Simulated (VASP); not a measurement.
# Si2Ge (P-3m1) in VASP: notebook, part 2 of 2

VASP 6.6.1. Earlier steps stand in the parts before.

### 5 Single point, r2SCAN

File POSCAR:

```
Si2Ge
1.0
    3.8994911291      0.0000000000      0.0000000000
   -1.9497455645      3.3770583796      0.0000000000
    0.0000000000      0.0000000000      9.5539021419
Si Ge
4 2
Direct
    0.3333333333      0.6666666667      0.7034775588
    0.0000000000      0.0000000000      0.3763791991
    0.0000000000      0.0000000000      0.6236208009
    0.6666666667      0.3333333333      0.2965224412
    0.6666666667      0.3333333333      0.0454279632
    0.3333333333      0.6666666667      0.9545720368
```

File INCAR.step1:

```
  PREC = Accurate
  ENCUT = 520
  ISMEAR = 0
  SIGMA = 0.01
  LREAL = F
  LASPH = T
  NELM = 80
  NBANDS = 31
  GGA = PE
  ALGO = Normal
  EDIFF = 1E-4
  LWAVE = T
  LCHARG = F
```

File INCAR.step2:

```
  PREC = Accurate
  ENCUT = 520
  EDIFF = 1E-7
  ISMEAR = 0
  SIGMA = 0.01
  LREAL = F
  LASPH = T
  NELM = 80
  ALGO = Normal
  ISIF = 2
  LWAVE = F
  LCHARG = T
  METAGGA = R2SCAN
  LMIXTAU = T
  LELF = T
  LVHAR = T
  NBANDS = 31
  ISTART = 1
```

File KPOINTS:

```
Automatic mesh
0
Gamma
  12 12 4
```

Potentials or basis: VASP PAW PBE potentials, release 64 (Si, Ge_d).

Run with:

```
> cat potpaw_PBE.64/Si/POTCAR potpaw_PBE.64/Ge_d/POTCAR > POTCAR
> cp INCAR.step1 INCAR
> mpirun -np 1 vasp_std > vasp.out
> cp INCAR.step2 INCAR
> mpirun -np 1 vasp_std > vasp.out
```

OUTCAR:

```text
PREC = Accurate
   ENCUT = 520
   EDIFF = 1E-7
   ISMEAR = 0
   LREAL = F
   LASPH = T
   NELM = 80
   ISIF = 2
   METAGGA = R2SCAN
   ISTART = 1

 ion  position               nearest neighbor table
   1  0.333  0.667  0.703-   3 2.38   3 2.38   3 2.38   6 2.40
   2  0.000  0.000  0.376-   3 2.36   4 2.38   4 2.38   4 2.38
   3  0.000  0.000  0.624-   2 2.36   1 2.38   1 2.38   1 2.38
   4  0.667  0.333  0.297-   2 2.38   2 2.38   2 2.38   5 2.40
   5  0.667  0.333  0.045-   4 2.40   6 2.41   6 2.41   6 2.41
   6  0.333  0.667  0.955-   1 2.40   5 2.41   5 2.41   5 2.41

  LATTYP: Found a hexagonal cell.
 ALAT       =     3.8994911291
 C/A-ratio  =     2.4500381782

  Lattice vectors:

 A1 = (   3.8994911291,   0.0000000000,   0.0000000000)
 A2 = (  -1.9497455645,   3.3770583796,   0.0000000000)
 A3 = (   0.0000000000,   0.0000000000,   9.5539021419)

Analysis of symmetry for initial positions (statically):
=====================================================================
 Subroutine PRICEL returns:
 Original cell was already a primitive cell.

 Routine SETGRP: Setting up the symmetry group for a
 hexagonal supercell.

 Subroutine GETGRP returns: Found 12 space group operations
 (whereof 12 operations were pure point group operations)
 out of a pool of 24 trial point group operations.

The static configuration has the point symmetry D_3d.

Analysis of symmetry for dynamics (positions and initial velocities):
=====================================================================
 Subroutine PRICEL returns:
 Original cell was already a primitive cell.

 Routine SETGRP: Setting up the symmetry group for a
 hexagonal supercell.

 Subroutine GETGRP returns: Found 12 space group operations
 (whereof 12 operations were pure point group operations)
 out of a pool of 24 trial point group operations.

The dynamic configuration has the point symmetry D_3d.

 Subroutine INISYM returns: Found 12 space group operations
 (whereof 12 operations are pure point group operations),
 and found     1 'primitive' translations

----------------------------------------------------------------------------------------

                                     Primitive cell

  volume of cell :     125.8135

  direct lattice vectors                    reciprocal lattice vectors
     3.899491129  0.000000000  0.000000000     0.256443717  0.148057849  0.000000000
    -1.949745564  3.377058380  0.000000000     0.000000000  0.296115698  0.000000000
     0.000000000  0.000000000  9.553902142     0.000000000  0.000000000  0.104669274

  length of vectors
     3.899491129  3.899491129  9.553902142     0.296115698  0.296115698  0.104669274

  position of ions in fractional coordinates (direct lattice)
     0.333333333  0.666666667  0.703477559
     0.000000000  0.000000000  0.376379199
     0.000000000  0.000000000  0.623620801
     0.666666667  0.333333333  0.296522441
     0.666666667  0.333333333  0.045427963
     0.333333333  0.666666667  0.954572037

  ion indices of the primitive-cell ions
   primitive index   ion index
                 1           1
                 2           2
                 3           3
[... 29 lines left out ...]

 Following reciprocal coordinates:
            Coordinates               Weight
  0.000000  0.000000  0.000000      1.000000
  0.083333  0.000000  0.000000      6.000000
  0.166667  0.000000  0.000000      6.000000
  0.250000  0.000000  0.000000      6.000000
  0.333333  0.000000  0.000000      6.000000
  0.416667  0.000000  0.000000      6.000000
[... 16 lines left out ...]
  0.166667  0.000000  0.250000      6.000000
  0.000000  0.166667  0.250000      6.000000
 [... further k-points ...]
   k-points           NKPTS =     69   k-points in BZ     NKDIM =     69   number of bands    NBANDS=     31
   number of dos      NEDOS =    301   number of ions     NIONS =      6
   total plane-waves  NPLWV =  64800
   dimension x,y,z NGX =    30 NGY =   30 NGZ =   72
   dimension x,y,z NGXF=    60 NGYF=   60 NGZF=  144
   ions per type =               4   2
   NGX,Y,Z   is equivalent  to a cutoff of  12.79, 12.79, 12.53 a.u.
   NGXF,Y,Z  is equivalent  to a cutoff of  25.58, 25.58, 25.06 a.u.
 SYSTEM =  unknown system
   PREC   = accura    normal or accurate (medium, high low for compatibility)
   ISTART =      1    job   : 0-new  1-cont  2-samecut
   ICHARG =      0    charge: 1-file 2-atom 10-const
   ISPIN  =      1    spin polarized calculation?
   LNONCOLLINEAR =      F non collinear calculations
   LSORBIT =      F    spin-orbit coupling
   LASPH  =      T    aspherical Exc in radial PAW
   ENCUT  =  520.0 eV  38.22 Ry    6.18 a.u.   7.25  7.25 17.76*2*pi/ulx,y,z
   NELM   =     80;   NELMIN=  2; NELMDL=  0     # of ELM steps
   EDIFF  = 0.1E-06   stopping-criterion for ELM
   LREAL  =      F    real-space projection
   EDIFFG = 0.1E-05   stopping-criterion for IOM
   NSW    =      0    number of steps for IOM
   IBRION =     -1    ionic relax: 0-MD 1-quasi-New 2-CG
   NFREE  =      0    steps in history (QN), initial steepest desc. (CG)
   ISIF   =      2    stress and relaxation
   ISYM   =      2    0-nonsym 1-usesym 2-fastsym
   POTIM  = 0.5000    time-step for ionic-motion
   TEBEG  =    0.0;   TEEND  =   0.0 temperature during run
   PSTRESS=    0.0 pullay stress
   NELECT =      44.0000    total number of electrons
   NUPDOWN=      -1.0000    fix difference up-down
   EMIN   =  10.00;   EMAX   =-10.00  energy-range for DOS
   EFERMI =   0.00;   METHOD = LEGACY
   ISMEAR =     0;   SIGMA  =   0.01  broadening in eV -4-tet -1-fermi 0-gaus
   EFERMI_NEDOS =   21; number of points for ismear=-14 and -15
   IALGO  =     38    algorithm
   IMIX   =      4    mixing-type and parameters
     AMIX     =   0.40;   BMIX     =  1.00
     AMIX_MAG =   1.60;   BMIX_MAG =  1.00
  volume/ion in A,a.u.               =      20.97       141.51
  Fermi-wavevector in a.u.,A,eV,Ry     =   1.153409  2.179627 18.100539  1.330352
  Thomas-Fermi vector in A             =   2.290053
   LORBIT       =      0    0 simple, 1 ext, 2 COOP (PROOUT), +10 PAW based schemes
   METAGGA = R2SCAN    functional components
   LHFCALC =     F    Hartree Fock is set to
   AEXX    =    0.0000 exact exchange contribution
   IVDW    =     0    specifies the selected vdW correction
   LEPSILON=     F    determine dielectric tensor
   LRPA    =     F    only Hartree local field effects (RPA)
 non-spin polarized calculation
 Gauss-broadening in eV      SIGMA  =   0.01
  energy-cutoff  :      520.00
  volume of cell :      125.81
 maximum number of plane-waves:      3432
 NGX is ok and might be reduce to    30
   NGX = 15   NGY = 15   NGZ = 35

 number of electron      43.9999985 magnetization

 Free energy of the ion-electron system (eV)
  ---------------------------------------------------
  ext. energy  EPLUGINS =         0.00000000
  ---------------------------------------------------
  free energy    TOTEN  =       -62.76816731 eV

  energy without entropy =      -62.76816731  energy(sigma->0) =      -62.76816731

 E-fermi :   5.6334     XC(G=0): -10.1915

 val. band max:        5.5011444523   @ k =   0.0000   0.0000   0.0000
 cond. band min:       6.1315147891   @ k =   0.0000   0.4167   0.2500
 fundamental gap:      0.6303703368
 Fermi energy:         5.6334323563

 k-point     1 :       0.0000    0.0000    0.0000
  band No.  band energies     occupation
      1     -19.7270      2.00000
      2     -19.7270      2.00000
      3     -19.6358      2.00000
      4     -19.6358      2.00000
      5     -19.5603      2.00000
      6     -19.5533      2.00000
[... 805 lines left out ...]
     30       9.8728      0.00000
     31      10.4249      0.00000

 [... further k-points ...]

------------------------ aborting loop because EDIFF is reached ----------------------------------------

  FORCE on cell =-STRESS in cart. coord.  units (eV):
  Direction    XX          YY          ZZ          XY          YZ          ZX
  --------------------------------------------------------------------------------------
  -------------------------------------------------------------------------------------
  Total       -0.0976334     -0.0976334     -0.0821462     -0.0000000      0.0000000      0.0000000
  in kB       -1.2433165     -1.2433165     -1.0460944     -0.0000000      0.0000000      0.0000000
  external PRESSURE =      -1.1775758 kB  Pullay stress =       0.0000000 kB

 VOLUME and BASIS-vectors are now :
 -----------------------------------------------------------------------------
  energy-cutoff  :      520.00
  volume of cell :      125.81
      direct lattice vectors                 reciprocal lattice vectors
     3.899491129  0.000000000  0.000000000     0.256443717  0.148057849  0.000000000
    -1.949745564  3.377058380  0.000000000     0.000000000  0.296115698  0.000000000
     0.000000000  0.000000000  9.553902142     0.000000000  0.000000000  0.104669274

 POSITION                                       TOTAL-FORCE (eV/Angst)
 -----------------------------------------------------------------------------------
     -0.00000      2.25137      6.72096        -0.000000      0.000000     -0.015122
      0.00000      0.00000      3.59589        -0.000000      0.000000      0.001017
      0.00000      0.00000      5.95801        -0.000000     -0.000000     -0.001017
      1.94975      1.12569      2.83295        -0.000000      0.000000      0.015122
      1.94975      1.12569      0.43401         0.000000      0.000000      0.007702
     -0.00000      2.25137      9.11989         0.000000     -0.000000     -0.007702
 -----------------------------------------------------------------------------------
    total drift:                               -0.000000      0.000000     -0.000000

  FREE ENERGIE OF THE ION-ELECTRON SYSTEM (eV)
  ---------------------------------------------------
  free  energy   TOTEN  =       -62.7681673081 eV

  energy  without entropy=      -62.7681673081  energy(sigma->0) =      -62.76816731
```

Run time: 22 min. Hardware: 1 thread of Oxide Virtual Turin-like, shared host; peak memory 0.37 GiB.

Results:

```
Free energy            : -62.7682 eV
Pressure               : -0.1 GPa
Largest force          : 0.015 eV/Å
Band gap on the k mesh : 0.63 eV, indirect (least direct gap 1.30 eV)
```

Forces in eV/Å, atoms in the order of the input:
```
Si   0.000  0.000 -0.015
Si   0.000  0.000  0.001
Si   0.000  0.000 -0.001
Si   0.000  0.000  0.015
Ge   0.000  0.000  0.008
Ge   0.000  0.000 -0.008
```

Levels at points of the mesh, in eV from the valence-band top:
```
           k point  band 20  band 21  band 22  band 23  band 24  band 25
(0.00, 0.00, 0.00)    -0.15     0.00     0.00     1.30     1.46     2.52
(0.50, 0.00, 0.00)    -3.06    -2.21    -1.91     0.73     0.80     1.89
(0.00, 0.00, 0.50)    -0.88    -0.30    -0.30     1.23     2.09     2.15
(0.50, 0.00, 0.50)    -2.78    -1.49    -1.44     0.87     1.23     1.39
```

Caveat: the PAW data sets were made with another functional, which shifts forces and pressure a little.

### 6 Summary

| level | cell | smearing | gap on the mesh (eV) | pressure (GPa) | largest force (eV/Å) |
| --- | --- | --- | --- | --- | --- |
| PBE | a = 3.899, b = 3.899, c = 9.554 Å, angles 90.0, 90.0, 120.0°, 6 atoms | fermi-dirac 0.02 eV | 0.43 | 1.9 | 0.08 |
| PBE | a = 3.929, b = 3.929, c = 9.631 Å, angles 90.0, 90.0, 120.0°, 6 atoms | fermi-dirac 0.02 eV | 0.43 | -0.1 | - |
| r2SCAN | a = 3.899, b = 3.899, c = 9.554 Å, angles 90.0, 90.0, 120.0°, 6 atoms | fermi-dirac 0.02 eV | 0.63 | -0.1 | 0.02 |
| r2SCAN | a = 3.899, b = 3.899, c = 9.554 Å, angles 90.0, 90.0, 120.0°, 6 atoms | gaussian 0.01 eV | 0.63 | -0.1 | 0.02 |

Alike in all rows: task single point; potentials or basis VASP PAW PBE potentials, release 64 (Si, Ge_d); no spin polarisation; k mesh 12 × 12 × 4; cutoff (eV) 520.

On the cell as given the gap runs from 0.43 eV (PBE) to 0.63 eV (r2SCAN). The pressure there spans -0.1 GPa (r2SCAN) to 1.9 GPa (PBE); a positive pressure means that this level wants a larger cell, a negative one a smaller.

Caveats: the PAW data sets were made with another functional, which shifts forces and pressure a little (some runs).

Absolute energies hang on the potentials; compare differences alone.
